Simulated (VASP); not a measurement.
A run of VASP 6.6.1 is set up as follows.

File INCAR:

```
SYSTEM = Ba6ZrTi6Cl4O18
PREC     = Accurate       ! precision mode
ENCUT    = 520            ! plane-wave cutoff, eV
EDIFF    = 1E-6           ! SCF threshold, eV
ISMEAR   = 0              ! smearing method
SIGMA    = 0.02           ! smearing width, eV
LREAL    = Auto         
LASPH    = .TRUE.         ! aspherical terms in the spheres
NELM     = 120            ! most SCF steps
ALGO     = Normal         ! electronic algorithm
ISIF     = 2              ! what is computed and relaxed
LWAVE    = .FALSE.        ! write WAVECAR
LCHARG   = .FALSE.        ! write CHGCAR
GGA      = PS             ! functional
NBANDS   = 163            ! bands
GGA_COMPAT= .FALSE.      
NELMDL   = -8
```

Contents of KPOINTS:

```
Automatic mesh
0
G
  2 2 1
  0 0 0
```

The input POSCAR:

```
Ba6ZrTi6Cl4O18
1.0
    5.6539850000      0.0000000000      0.0000000000
    0.0000000000      6.9538970000      0.0000000000
    0.0000000000      0.0000000000     23.9631960000
Ba Ti O Zr Cl
6 6 18 1 4
Direct
    0.0000000000      0.0000000000      0.0417307024
   -0.0004699340      0.3317454946      0.1849230795
    0.5003472772      0.6601866551      0.1168191422
    0.4989521550      0.0054629800      0.2519766145
    0.4992461069      0.3439874073      0.3985735041
    0.9859421275      0.6629750196      0.3267352151
    0.5000013265      0.1400571507      0.1116278897
    0.0000000000      0.4872000549      0.0417307024
    0.0010916195      0.8407566290      0.1871948550
    0.9908158582      0.1623705384      0.3275891079
    0.4971224720      0.4881593731      0.2531199928
    0.4737784059      0.8300949813      0.3838562269
    0.7593739637     -0.0017670667      0.1385064830
    0.4999999116      0.0136999441      0.0428749153
    0.2408962882     -0.0030001882      0.1383068018
    0.2458000861      0.3470333253      0.0752142160
    0.4982664439      0.3263078242      0.1742967841
    0.7541999139      0.3470333253      0.0752142160
    0.2450553017      0.6711638093      0.2048013963
    1.0000597808      0.6875155039      0.0822048111
    0.7587750940      0.6708615327      0.2037998604
    0.2567477629      0.0098756136      0.3482917304
    0.0012840501     -0.0015190044      0.2445951283
    0.7427872554      0.0061037717      0.3459753449
    0.7447322552      0.3400473145      0.2775402329
   -0.0190971501      0.3322575816      0.3795858449
    0.2530365751      0.3427278259      0.2787319354
    0.7288416931      0.6989378761      0.4242420335
    0.5073287248      0.6725352705      0.3099321560
    0.2731335509      0.6631987790      0.4058542108
    0.7339766554      0.7236422973      0.5061950835
    0.4641135412      1.0060921236      0.4728004562
    0.6119542234      0.4072687588      0.5272567148
    1.1290219199      0.6888170762      0.5318518865
    0.6397180042      0.8794631269      0.5938326424
```

Potentials or basis: VASP PAW PBE potentials, release 64 (Ba_sv, Ti_sv, O, Zr_sv, Cl).

Command:

```console
$ cat potpaw_PBE.64/Ba_sv/POTCAR potpaw_PBE.64/Ti_sv/POTCAR potpaw_PBE.64/O/POTCAR potpaw_PBE.64/Zr_sv/POTCAR potpaw_PBE.64/Cl/POTCAR > POTCAR
$ mpirun -np 1 vasp_std > vasp.out
```

Question: What does it give for the largest force?

Answer: 5.749 eV/Å.

Question: Predict the band gap on the k mesh.

Answer: 0.03 eV (least direct gap 0.17 eV).

Forces in eV/Å, atoms in the order of the input:
```
Ba   0.001  1.721  0.226
Ba   0.002 -0.002 -0.130
Ba  -0.003  0.032 -0.266
Ba  -0.009 -0.005 -0.132
Ba   0.016 -0.089  0.002
Ba  -0.036  0.053 -0.168
Ti  -0.002  0.077  0.020
Ti   0.008 -4.563  3.497
Ti  -0.007 -0.015 -0.098
Ti   0.030 -0.060 -0.131
Ti   0.019  0.053 -0.071
Ti   0.093  0.128 -0.014
O    0.014 -0.007  0.063
O    0.006  0.008  0.110
O   -0.010 -0.004  0.063
O   -1.935  1.434 -2.211
O    0.001 -0.044  0.013
O    1.925  1.436 -2.193
O   -0.018 -0.003  0.115
O    0.000 -0.110  0.209
O    0.018  0.002  0.120
O   -0.027  0.005  0.057
O   -0.007  0.024  0.096
O   -0.007 -0.015  0.088
O    0.014 -0.019  0.091
O    0.026  0.021  0.153
O   -0.030 -0.021  0.092
O    0.015  0.019 -0.013
O   -0.040 -0.027  0.051
O   -0.057  0.016  0.192
Zr   0.007  0.008  0.089
Cl  -0.008 -0.059  0.050
Cl   0.005  0.002  0.031
Cl  -0.002  0.003 -0.002
Cl   0.000  0.000  0.002
```

Caveat: the k points lie up to 0.56 Å⁻¹ apart; there is no dipole correction, which matters where the two faces differ; the PAW data sets were made with another functional, which shifts forces and pressure a little; spin-orbit coupling is left out, which moves the levels of the heavy elements.

Time and hardware: the PBEsol single point behind this (35 atoms in its input) took 70 min of wall time on one MPI rank of Intel Xeon 8259CL. The host was shared with other jobs, which can slow a run.
